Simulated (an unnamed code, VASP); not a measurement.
**Sn3Cl2 in VASP and in the unnamed code**

```
Sn Cl
1.0
     4.54701    0.00000    0.00000
    -2.27350    3.93783    0.00000
     0.00000    0.00000   11.69929
Sn Cl
3 2
Cartesian
  0.0000 0.0000 0.0000
  0.0000 2.6252 6.3151
  2.2735 1.3126 5.3842
  0.0000 2.6252 1.3287
  2.2735 1.3126 10.3706
```

Alike in both runs: functional PBE; k mesh 12 × 12 × 4; occupations gaussian, width 0.1 eV; no spin polarisation.

The unnamed code relaxed the structure, and its values are those at the end. VASP's run is a single point on that final structure, the one shown.

```csv
,VASP,unnamed code
version,VASP 6.6.1,unnamed code
potentials or method,"VASP PAW PBE potentials, release 64 (Sn_d, Cl)","scalar-relativistic, plane waves, PAW"
plane-wave cutoff (eV),520,420
valence electrons in the cell,56,56
```

```tsv
	VASP	unnamed code	unnamed code less VASP
gap on the k mesh at the Fermi level (eV)	none	none	-
pressure (GPa)	0.0	0.0	+0.04
```

A gap of «none» marks a metal or a gap that the smearing closes.

How long it took:

- unnamed code: 171 s of wall time on 1 thread of an Arm Neoverse V2, started by `dft run input.yaml --threads 1 --pin off --max-ram 2560MiB --backend cpu --events-out ev --progress --plain --runs-dir out`.

Each run was timed once on a shared host, so it is rough. The unnamed code's time covers its whole relaxation, of 7 steps. The unnamed code was a development build.
